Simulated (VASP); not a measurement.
# LiBr (Fm-3m) in VASP: further runs

LiBr is run at these levels: PBEsol; tasks: single point.

Program: VASP 6.6.1. These are calculated values, not measurements. Logs are shortened: lines on timing, memory, paths and dates and some standing lists are left out, and cuts for length are marked.

## 1. The cell of the first run

The structure is cubic, space group Fm-3m (No. 225). Conventional cell: a = 5.489 Å, b = 5.489 Å, c = 5.489 Å, α = 90.00°, β = 90.00°, γ = 90.00°. Li (site symmetry m-3m) has 6 Br at 2.74 Å within 3.6 Å. Within 3.6 Å of Br (site symmetry m-3m) lie 6 Li at 2.74 Å.

## 2. Single point, PBEsol

Input file INCAR:

```
SYSTEM = LiBr
PREC = Accurate
ENCUT = 750
EDIFF = 1E-6
ISMEAR = 0
SIGMA = 0.05
LREAL = .FALSE.
LASPH = .TRUE.
NELM = 120
ALGO = Normal
ISIF = 2
LWAVE = .FALSE.
LCHARG = .TRUE.
GGA = PS
LELF = .TRUE.
LVHAR = .TRUE.
NBANDS = 12
GGA_COMPAT = .FALSE.
```

Input file KPOINTS:

```
Automatic mesh
0
G
  8 8 8
  0 0 0
```

Input file POSCAR:

```
LiBr
1.0
    0.0000000000      2.7445000000      2.7445000000
    2.7445000000      0.0000000000      2.7445000000
    2.7445000000      2.7445000000      0.0000000000
Li Br
1 1
Direct
    0.0000000000      0.0000000000      0.0000000000
    0.5000000000      0.5000000000      0.5000000000
```

Potentials or basis: VASP PAW PBE potentials, release 64 (Li_sv, Br).

On the command line:

```sh
cat potpaw_PBE.64/Li_sv/POTCAR potpaw_PBE.64/Br/POTCAR > POTCAR
mpirun -np 1 vasp_std > vasp.out
```

OUTCAR:

```text
SYSTEM = LiBr
   PREC = Accurate
   ENCUT = 750
   EDIFF = 1E-6
   ISMEAR = 0
   LREAL = .FALSE.
   LASPH = .TRUE.
   NELM = 120
   ISIF = 2
   GGA = PS

 ion  position               nearest neighbor table
   1  0.000  0.000  0.000-
   2  0.500  0.500  0.500-

  LATTYP: Found a face centered cubic cell.
 ALAT       =     5.4890000000

  Lattice vectors:

 A1 = (   0.0000000000,   2.7445000000,   2.7445000000)
 A2 = (   2.7445000000,   0.0000000000,   2.7445000000)
 A3 = (   2.7445000000,   2.7445000000,   0.0000000000)

Analysis of symmetry for initial positions (statically):
=====================================================================
 Subroutine PRICEL returns:
 Original cell was already a primitive cell.

 Routine SETGRP: Setting up the symmetry group for a
 face centered cubic supercell.

 Subroutine GETGRP returns: Found 48 space group operations
 (whereof 48 operations were pure point group operations)
 out of a pool of 48 trial point group operations.

The static configuration has the point symmetry O_h .

Analysis of symmetry for dynamics (positions and initial velocities):
=====================================================================
 Subroutine PRICEL returns:
 Original cell was already a primitive cell.

 Routine SETGRP: Setting up the symmetry group for a
 face centered cubic supercell.

 Subroutine GETGRP returns: Found 48 space group operations
 (whereof 48 operations were pure point group operations)
 out of a pool of 48 trial point group operations.

The dynamic configuration has the point symmetry O_h .

 Subroutine INISYM returns: Found 48 space group operations
 (whereof 48 operations are pure point group operations),
 and found     1 'primitive' translations

----------------------------------------------------------------------------------------

                                     Primitive cell

  volume of cell :      41.3447

  direct lattice vectors                    reciprocal lattice vectors
     0.000000000  2.744500000  2.744500000    -0.182182547  0.182182547  0.182182547
     2.744500000  0.000000000  2.744500000     0.182182547 -0.182182547  0.182182547
     2.744500000  2.744500000  0.000000000     0.182182547  0.182182547 -0.182182547

  length of vectors
     3.881309122  3.881309122  3.881309122     0.315549428  0.315549428  0.315549428

  position of ions in fractional coordinates (direct lattice)
     0.000000000  0.000000000  0.000000000
     0.500000000  0.500000000  0.500000000

[... 85 lines left out ...]
   TEBEG  =    0.0;   TEEND  =   0.0 temperature during run
   PSTRESS=    0.0 pullay stress
   NELECT =      10.0000    total number of electrons
   NUPDOWN=      -1.0000    fix difference up-down
   EMIN   =  10.00;   EMAX   =-10.00  energy-range for DOS
   EFERMI =   0.00;   METHOD = LEGACY
   ISMEAR =     0;   SIGMA  =   0.05  broadening in eV -4-tet -1-fermi 0-gaus
   EFERMI_NEDOS =   21; number of points for ismear=-14 and -15
   IALGO  =     38    algorithm
   IMIX   =      4    mixing-type and parameters
     AMIX     =   0.40;   BMIX     =  1.00
     AMIX_MAG =   1.60;   BMIX_MAG =  1.00
  volume/ion in A,a.u.               =      20.67       139.50
  Fermi-wavevector in a.u.,A,eV,Ry     =   1.020003  1.927527 14.155594  1.040407
  Thomas-Fermi vector in A             =   2.153549
   LORBIT       =      0    0 simple, 1 ext, 2 COOP (PROOUT), +10 PAW based schemes
   GGA     = PS    functional components
   LHFCALC =     F    Hartree Fock is set to
   AEXX    =    0.0000 exact exchange contribution
   IVDW    =     0    specifies the selected vdW correction
   LEPSILON=     F    determine dielectric tensor
   LRPA    =     F    only Hartree local field effects (RPA)
 non-spin polarized calculation
 Gauss-broadening in eV      SIGMA  =   0.05
  energy-cutoff  :      750.00
  volume of cell :       41.34
 maximum number of plane-waves:      1964
   NGX = 17   NGY = 17   NGZ = 17

 number of electron      10.0000001 magnetization

 Free energy of the ion-electron system (eV)
  ---------------------------------------------------
  ext. energy  EPLUGINS =         0.00000000
  ---------------------------------------------------
  free energy    TOTEN  =        -6.92903227 eV

  energy without entropy =       -6.92903227  energy(sigma->0) =       -6.92903227

 E-fermi :   0.5162     XC(G=0):  -8.6131

 val. band max:        0.2808983687   @ k =   0.0000   0.0000   0.0000
 cond. band min:       5.0763534203   @ k =   0.0000   0.0000   0.0000
 fundamental gap:      4.7954550516
 Fermi energy:         0.5161874975

 k-point     1 :       0.0000    0.0000    0.0000
  band No.  band energies     occupation
      1     -43.3806      2.00000
      2     -13.2003      2.00000
      3       0.2809      2.00000
      4       0.2809      2.00000
      5       0.2809      2.00000
      6       5.0764      0.00000
      7      10.6734      0.00000
      8      10.6734      0.00000
      9      10.6734      0.00000
     10      12.4793      0.00000
     11      12.4793      0.00000
     12      12.4793      0.00000
[... 331 lines left out ...]
 k-point    24 :      -0.3750    0.2500    0.1250
  band No.  band energies     occupation
      1     -43.3793      2.00000
      2     -12.6224      2.00000
      3      -2.3875      2.00000
      4      -1.1050      2.00000
      5      -0.3454      2.00000
      6       7.2075      0.00000
      7       8.0901      0.00000
      8       9.4309      0.00000
      9      10.8735      0.00000
     10      13.7505      0.00000
     11      14.1907      0.00000
     12      16.8594      0.00000

 [... further k-points ...]

------------------------ aborting loop because EDIFF is reached ----------------------------------------

  FORCE on cell =-STRESS in cart. coord.  units (eV):
  Direction    XX          YY          ZZ          XY          YZ          ZX
  --------------------------------------------------------------------------------------
  -------------------------------------------------------------------------------------
  Total       -0.2962444     -0.2962444     -0.2962444     -0.0000000     -0.0000000      0.0000000
  in kB      -11.4799769    -11.4799769    -11.4799769     -0.0000000     -0.0000000      0.0000000
  external PRESSURE =     -11.4799769 kB  Pullay stress =       0.0000000 kB

 VOLUME and BASIS-vectors are now :
 -----------------------------------------------------------------------------
  energy-cutoff  :      750.00
  volume of cell :       41.34
      direct lattice vectors                 reciprocal lattice vectors
     0.000000000  2.744500000  2.744500000    -0.182182547  0.182182547  0.182182547
     2.744500000  0.000000000  2.744500000     0.182182547 -0.182182547  0.182182547
     2.744500000  2.744500000  0.000000000     0.182182547  0.182182547 -0.182182547

 POSITION                                       TOTAL-FORCE (eV/Angst)
 -----------------------------------------------------------------------------------
      0.00000      0.00000      0.00000         0.000000     -0.000000      0.000000
      2.74450      2.74450      2.74450        -0.000000      0.000000     -0.000000
 -----------------------------------------------------------------------------------
    total drift:                                0.000000      0.000000      0.000000

  FREE ENERGIE OF THE ION-ELECTRON SYSTEM (eV)
  ---------------------------------------------------
  free  energy   TOTEN  =        -6.9290322728 eV

  energy  without entropy=       -6.9290322728  energy(sigma->0) =       -6.92903227
```

It took 28 s on 1 thread of AMD EPYC 7R13 (Zen 3), shared host; peak memory 0.18 GiB.

What came out:

```
Free energy            : -6.9290 eV
Pressure               : -1.1 GPa
Band gap on the k mesh : 4.80 eV
```

Caveat: the PAW data sets were made with another functional, which shifts forces and pressure a little. PBEsol gaps usually lie below the measured ones, often by a third to a half.

## 3. Single point, PBEsol

Input file INCAR:

```
ALGO     = Normal         # electronic algorithm
EDIFF    = 1E-6           # SCF threshold, eV
ENCUT    = 750            # plane-wave cutoff, eV
GGA      = PS             # functional
GGA_COMPAT= False        
ISIF     = 2              # what is computed and relaxed
ISMEAR   = 0              # smearing method
LASPH    = True           # aspherical terms in the spheres
LCHARG   = False          # write CHGCAR
LREAL    = False          # projectors in reciprocal space
LWAVE    = False          # write WAVECAR
NBANDS   = 12             # bands
NELM     = 120            # most SCF steps
PREC     = Accurate       # precision mode
SIGMA    = 0.05           # smearing width, eV
```

Input file KPOINTS:

```
k-points
0
Gamma
  8 8 8
```

POSCAR is that of step 2.

Potentials or basis: VASP PAW PBE potentials, release 64 (Li_sv, Br).

On the command line:

```sh
cat potpaw_PBE.64/Li_sv/POTCAR potpaw_PBE.64/Br/POTCAR > POTCAR
mpirun -np 1 vasp_std > vasp.out
```

OUTCAR:

```text
EDIFF = 1E-6
   ENCUT = 750
   GGA = PS
   ISIF = 2
   ISMEAR = 0
   LASPH = True
   LREAL = False
   NELM = 120
   PREC = Accurate

 ion  position               nearest neighbor table
   1  0.000  0.000  0.000-
   2  0.500  0.500  0.500-

  LATTYP: Found a face centered cubic cell.
 ALAT       =     5.4890000000

  Lattice vectors:

 A1 = (   0.0000000000,   2.7445000000,   2.7445000000)
 A2 = (   2.7445000000,   0.0000000000,   2.7445000000)
 A3 = (   2.7445000000,   2.7445000000,   0.0000000000)

Analysis of symmetry for initial positions (statically):
=====================================================================
 Subroutine PRICEL returns:
 Original cell was already a primitive cell.

 Routine SETGRP: Setting up the symmetry group for a
 face centered cubic supercell.

 Subroutine GETGRP returns: Found 48 space group operations
 (whereof 48 operations were pure point group operations)
 out of a pool of 48 trial point group operations.

The static configuration has the point symmetry O_h .
[... 170 lines left out ...]
      1     -43.3806      2.00000
      2     -13.2003      2.00000
      3       0.2809      2.00000
      4       0.2809      2.00000
      5       0.2809      2.00000
      6       5.0764      0.00000
      7      10.6734      0.00000
      8      10.6734      0.00000
      9      10.6734      0.00000
     10      12.4793      0.00000
     11      12.4793      0.00000
     12      12.4793      0.00000
[... 331 lines left out ...]
 k-point    24 :      -0.3750    0.2500    0.1250
  band No.  band energies     occupation
      1     -43.3793      2.00000
      2     -12.6224      2.00000
      3      -2.3875      2.00000
      4      -1.1050      2.00000
      5      -0.3454      2.00000
      6       7.2075      0.00000
      7       8.0901      0.00000
      8       9.4309      0.00000
      9      10.8735      0.00000
     10      13.7505      0.00000
     11      14.1907      0.00000
     12      16.8594      0.00000

 [... further k-points ...]

------------------------ aborting loop because EDIFF is reached ----------------------------------------

  FORCE on cell =-STRESS in cart. coord.  units (eV):
  Direction    XX          YY          ZZ          XY          YZ          ZX
  --------------------------------------------------------------------------------------
  -------------------------------------------------------------------------------------
  Total       -0.2962444     -0.2962444     -0.2962444     -0.0000000     -0.0000000      0.0000000
  in kB      -11.4799769    -11.4799769    -11.4799769     -0.0000000     -0.0000000      0.0000000
  external PRESSURE =     -11.4799769 kB  Pullay stress =       0.0000000 kB

 VOLUME and BASIS-vectors are now :
 -----------------------------------------------------------------------------
  energy-cutoff  :      750.00
  volume of cell :       41.34
      direct lattice vectors                 reciprocal lattice vectors
     0.000000000  2.744500000  2.744500000    -0.182182547  0.182182547  0.182182547
     2.744500000  0.000000000  2.744500000     0.182182547 -0.182182547  0.182182547
     2.744500000  2.744500000  0.000000000     0.182182547  0.182182547 -0.182182547

 POSITION                                       TOTAL-FORCE (eV/Angst)
 -----------------------------------------------------------------------------------
      0.00000      0.00000      0.00000         0.000000     -0.000000      0.000000
      2.74450      2.74450      2.74450        -0.000000      0.000000     -0.000000
 -----------------------------------------------------------------------------------
    total drift:                                0.000000      0.000000      0.000000

  FREE ENERGIE OF THE ION-ELECTRON SYSTEM (eV)
  ---------------------------------------------------
  free  energy   TOTEN  =        -6.9290322728 eV

  energy  without entropy=       -6.9290322728  energy(sigma->0) =       -6.92903227
```

OSZICAR:

```text
N       E                     dE             d eps       ncg     rms          rms(c)
DAV:   1     0.482504122009E+02    0.48250E+02   -0.48167E+03   696   0.964E+02
DAV:   2    -0.367023786100E+01   -0.51921E+02   -0.49458E+02   868   0.150E+02
DAV:   3    -0.687526734255E+01   -0.32050E+01   -0.31952E+01   920   0.392E+01
DAV:   4    -0.696208047223E+01   -0.86813E-01   -0.86741E-01   960   0.598E+00
DAV:   5    -0.696313140730E+01   -0.10509E-02   -0.10509E-02   912   0.609E-01    0.199E+00
DAV:   6    -0.693020749984E+01    0.32924E-01   -0.53014E-02   856   0.104E+00    0.118E+00
DAV:   7    -0.692800956174E+01    0.21979E-02   -0.30833E-02  1028   0.893E-01    0.389E-01
DAV:   8    -0.692902097001E+01   -0.10114E-02   -0.25908E-03   836   0.332E-01    0.481E-02
DAV:   9    -0.692901918084E+01    0.17892E-05   -0.86512E-05   860   0.669E-02    0.193E-02
DAV:  10    -0.692903166230E+01   -0.12481E-04   -0.18972E-05   836   0.310E-02    0.640E-03
DAV:  11    -0.692903227278E+01   -0.61048E-06   -0.18425E-06   768   0.850E-03
   1 F= -.69290323E+01 E0= -.69290323E+01  d E =-.861611E-13
```

stdout:

```text
POSCAR found type information on POSCAR LiBr
 POSCAR found :  2 types and       2 ions
 scaLAPACK will be used
 -----------------------------------------------------------------------------
|                                                                             |
|                                                                             |
|     You enforced a specific xc type in the INCAR file but a different       |
|     I HOPE YOU KNOW WHAT YOU ARE DOING!                                     |
|                                                                             |
 -----------------------------------------------------------------------------

 LDA part: xc-table for (Slater+PW92), standard interpolation
 POSCAR, INCAR and KPOINTS ok, starting setup
 FFT: planning ... GRIDC
 FFT: planning ... GRID_SOFT
 FFT: planning ... GRID
 WAVECAR not read
 entering main loop
```

It took 26 s on 1 thread of AMD EPYC 7R13 (Zen 3), shared host; peak memory 0.18 GiB.

What came out:

```yaml
Free_energy: -6.9290 eV
Pressure: -1.1 GPa
Band_gap_on_the_k_mesh: 4.80 eV
```

Levels at points of the mesh, in eV from the valence-band top:
```csv
k point,band 2,band 3,band 4,band 5,band 6,band 7,band 8,band 9
"(0.00, 0.00, 0.00)",-13.48,0.00,0.00,0.00,4.80,10.39,10.39,10.39
"(0.50, 0.00, 0.00)",-13.00,-2.95,-0.27,-0.27,5.46,8.03,8.03,11.72
"(0.50, 0.50, 0.00)",-12.80,-2.96,-1.17,-1.17,6.17,6.93,11.54,12.39
```

Caveat: the PAW data sets were made with another functional, which shifts forces and pressure a little. PBEsol gaps usually lie below the measured ones, often by a third to a half.
